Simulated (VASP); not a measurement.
# ZrS2 (P-3m1) in VASP: further runs, part 2 of 2

VASP 6.6.1. Earlier steps stand in the parts before.

### 5 Relaxation of shape and atoms at fixed volume, r2SCAN (24.69 Å³/atom)

Input file POSCAR:

```
ZrS2
1.0
    3.7275504813      0.0000000000      0.0000000000
   -1.8637752407      3.2281534107      0.0000000000
    0.0000000000      0.0000000000      6.1566790741
Zr S
1 2
Direct
    0.0000000000      0.0000000000      0.0000000000
    0.6666666667      0.3333333333      0.7643318249
    0.3333333333      0.6666666667      0.2356681751
```

Input file INCAR.step1:

```
PREC = Accurate
ENCUT = 550
ISMEAR = 0
SIGMA = 0.02
LREAL = False
LASPH = True
NELM = 120
GGA = PE
ALGO = Normal
EDIFF = 1E-5
LWAVE = True
LCHARG = False
GGA_COMPAT = False
IBRION = 2
ISIF = 3
EDIFFG = -0.005
NELMIN = 4
NSW = 100
```

Input file INCAR.step2:

```
PREC = Accurate
ENCUT = 550
EDIFF = 1E-7
ISMEAR = 0
SIGMA = 0.02
LREAL = False
LASPH = True
NELM = 120
ALGO = Normal
ISIF = 4
LWAVE = False
LCHARG = False
METAGGA = R2SCAN
LMIXTAU = True
IBRION = 2
NSW = 50
EDIFFG = -0.01
ISTART = 1
GGA_COMPAT = False
NELMIN = 4
```

Input file KPOINTS:

```
regular mesh
0
Gamma
  12 12 6
```

On the command line:

```console
> cat potpaw_PBE.64/Zr_sv/POTCAR potpaw_PBE.64/S/POTCAR > POTCAR
> cp INCAR.step1 INCAR
> mpirun -np 1 vasp_std > vasp.out
> cp INCAR.step2 INCAR
> mpirun -np 1 vasp_std > vasp.out
```

Run time: 72 min. Hardware: 1 thread of Oxide Virtual Turin-like, shared host; peak memory 0.27 GiB.

Results (log left out):

| Item | Value |
| --- | --- |
| Free energy | -44.1597 eV |
| Energy gained by relaxing | 5.2 meV/atom |
| Ionic steps | 5 |
| Pressure after relaxing | -0.3 GPa |
| Largest force after relaxing | 0.009 eV/Å |
| Band gap on the k mesh | 1.46 eV (least direct gap 2.03 eV) |

Forces on the atoms (eV/Å):
```
Zr   0.000  0.000  0.000
S    0.000  0.000 -0.009
S    0.000  0.000  0.009
```

Step by step:
| step | energy change (eV) | largest force (eV/Å) | pressure (GPa) | volume (Å³) |
| --- | --- | --- | --- | --- |
| 1 | 0.0000 | 0.3379 | -2.62 | 74.08 |
| 2 | -0.0092 | 0.1736 | -1.77 | 74.08 |
| 3 | -0.0134 | 0.0436 | -0.64 | 74.08 |
| 4 | -0.0153 | 0.0220 | -0.43 | 74.08 |
| 5 | -0.0155 | 0.0089 | -0.32 | 74.08 |

Final structure:
```cif
data_structure
_symmetry_space_group_name_H-M 'P 1'
_symmetry_Int_Tables_number 1
_cell_length_a 3.6966
_cell_length_b 3.6966
_cell_length_c 6.2602
_cell_angle_alpha 90.000
_cell_angle_beta 90.000
_cell_angle_gamma 120.000
_cell_volume 74.08
loop_
_atom_site_label
_atom_site_type_symbol
_atom_site_fract_x
_atom_site_fract_y
_atom_site_fract_z
_atom_site_occupancy
Zr1 Zr 0.00000 0.00000 0.00000 1
S1 S 0.66667 0.33333 0.77077 1
S2 S 0.33333 0.66667 0.22923 1
```

Levels at points of the mesh, in eV from the valence-band top:
```csv
k point,band 9,band 10,band 11,band 12,band 13,band 14,band 15,band 16
"(0.00, 0.00, 0.00)",-2.78,-0.12,-0.02,-0.02,2.00,2.00,2.91,5.50
"(0.50, 0.00, 0.00)",-2.46,-2.25,-1.48,-1.09,1.61,3.70,3.98,6.08
"(0.00, 0.00, 0.50)",-2.76,-1.37,-0.09,-0.09,1.98,1.98,3.24,5.70
"(0.50, 0.00, 0.50)",-2.53,-2.16,-0.96,-0.82,1.46,3.69,3.98,5.80
```

Caveat: the PAW data sets were made with another functional, which shifts forces and pressure a little.

### 6 Relaxation of the atoms, r2SCAN (strain along c alone, the other axes held: -3.0 %)

Input file POSCAR:

```
ZrS2
1.0
    3.6910035152      0.0000000000      0.0000000000
   -1.8455017576      3.1965028097      0.0000000000
    0.0000000000      0.0000000000      5.9134261204
Zr S
1 2
Direct
    0.0000000000      0.0000000000      0.0000000000
    0.6666666667      0.3333333333      0.7599169311
    0.3333333333      0.6666666667      0.2400830689
```

Changes to INCAR.step1 since step 5:

```diff
@@ -1,3 +1,3 @@
 PREC = Accurate
-ENCUT = 550
+ENCUT = 500
 ISMEAR = 0
@@ -14,5 +14,5 @@
 IBRION = 2
-ISIF = 3
-EDIFFG = -0.005
+EDIFFG = -0.01
 NELMIN = 4
 NSW = 100
+KPAR = 4
```

Input file INCAR.step2:

```
PREC = Accurate
ENCUT = 500
EDIFF = 1E-7
ISMEAR = 0
SIGMA = 0.02
LREAL = False
LASPH = True
NELM = 120
ALGO = Normal
ISIF = 2
LWAVE = False
LCHARG = False
METAGGA = R2SCAN
LMIXTAU = True
IBRION = 2
NSW = 60
EDIFFG = -0.008
ISTART = 1
GGA_COMPAT = False
NELMIN = 4
KPAR = 4
```

KPOINTS is that of step 5.

Potentials or basis: VASP PAW PBE potentials, release 64 (Zr_sv, S).

On the command line:

```console
> cat potpaw_PBE.64/Zr_sv/POTCAR potpaw_PBE.64/S/POTCAR > POTCAR
> cp INCAR.step1 INCAR
> mpirun -np 4 vasp_std > vasp.out
> cp INCAR.step2 INCAR
> mpirun -np 4 vasp_std > vasp.out
```

Run time: 9.5 min. Hardware: 4 MPI ranks of Oxide Virtual Turin-like, shared host; peak memory 0.25 GiB.

Results (log left out):

```
Free energy               : -44.1584 eV
Energy gained by relaxing : 0.8 meV/atom
Ionic steps               : 3
Pressure after relaxing   : 0.3 GPa
Band gap on the k mesh    : 1.26 eV (least direct gap 1.85 eV)
```

Forces in eV/Å, atoms in the order of the input:
```
Zr   0.000  0.000  0.000
S    0.000  0.000  0.003
S    0.000  0.000 -0.003
```

Stress tensor (GPa, compression positive):
```
0.09 0.00 0.00
0.00 0.09 0.00
0.00 0.00 0.68
```

Step by step:
```
step  energy change (eV)  largest force (eV/Å)  pressure (GPa)
   1              0.0000                0.1669            1.05
   2             -0.0019                0.0692            0.61
   3             -0.0023                0.0028            0.29
```

Final structure:
```
Zr S
1.0
     3.69100    0.00000    0.00000
    -1.84550    3.19650    0.00000
     0.00000    0.00000    5.91343
Zr S
1 2
Direct
  0.00000 0.00000 0.00000
  0.66667 0.33333 0.75755
  0.33333 0.66667 0.24245
```

Levels at points of the mesh, in eV from the valence-band top:
```csv
k point,band 9,band 10,band 11,band 12,band 13,band 14,band 15,band 16
"(0.00, 0.00, 0.00)",-2.99,-0.19,-0.19,-0.02,1.83,1.83,2.74,5.24
"(0.50, 0.00, 0.00)",-2.63,-2.48,-1.86,-1.35,1.42,3.54,3.82,6.00
"(0.00, 0.00, 0.50)",-2.95,-1.76,-0.32,-0.32,1.79,1.79,3.08,5.61
"(0.50, 0.00, 0.50)",-2.77,-2.32,-1.10,-0.84,1.26,3.53,3.82,5.53
```

Caveat: the cell differs from its parent crystal (strain along c alone, the other axes held: -3.0 %); the PAW data sets were made with another functional, which shifts forces and pressure a little. A k mesh can miss the band edges.

### 7 The runs side by side

| task | cell | k mesh | cutoff (eV) | gap on the mesh (eV) | pressure (GPa) | largest force (eV/Å) |
| --- | --- | --- | --- | --- | --- | --- |
| relaxation of the atoms | atoms relaxed from a = 3.691, b = 3.691, c = 6.279 Å, angles 90.0, 90.0, 120.0°, 3 atoms, atomic positions A | 12 × 12 × 6 | 500 | 1.46 | -0.2 | - |
| relaxation of the atoms | atoms relaxed from a = 3.691, b = 3.691, c = 6.157 Å, angles 90.0, 90.0, 120.0°, 3 atoms, atomic positions B | 12 × 12 × 6 | 500 | 1.40 | -0.1 | - |
| single point | a = 3.698, b = 3.698, c = 6.256 Å, angles 90.0, 90.0, 120.0°, 3 atoms, atomic positions C | 18 × 18 × 9 | 550 | 1.47 | -0.4 | 0.01 |
| relaxation of shape and atoms at fixed volume | relaxed from a = 3.728, b = 3.728, c = 6.157 Å, angles 90.0, 90.0, 120.0°, 3 atoms, atomic positions B | 12 × 12 × 6 | 550 | 1.46 | -0.3 | 0.01 |
| relaxation of the atoms | atoms relaxed from a = 3.691, b = 3.691, c = 5.913 Å, angles 90.0, 90.0, 120.0°, 3 atoms, atomic positions D | 12 × 12 × 6 | 500 | 1.26 | 0.3 | - |

Alike in all rows: level r2SCAN; potentials or basis VASP PAW PBE potentials, release 64 (Zr_sv, S); no spin polarisation; smearing gaussian 0.02 eV.

Caveats: the PAW data sets were made with another functional, which shifts forces and pressure a little.

Absolute energies hang on the potentials; compare differences alone.
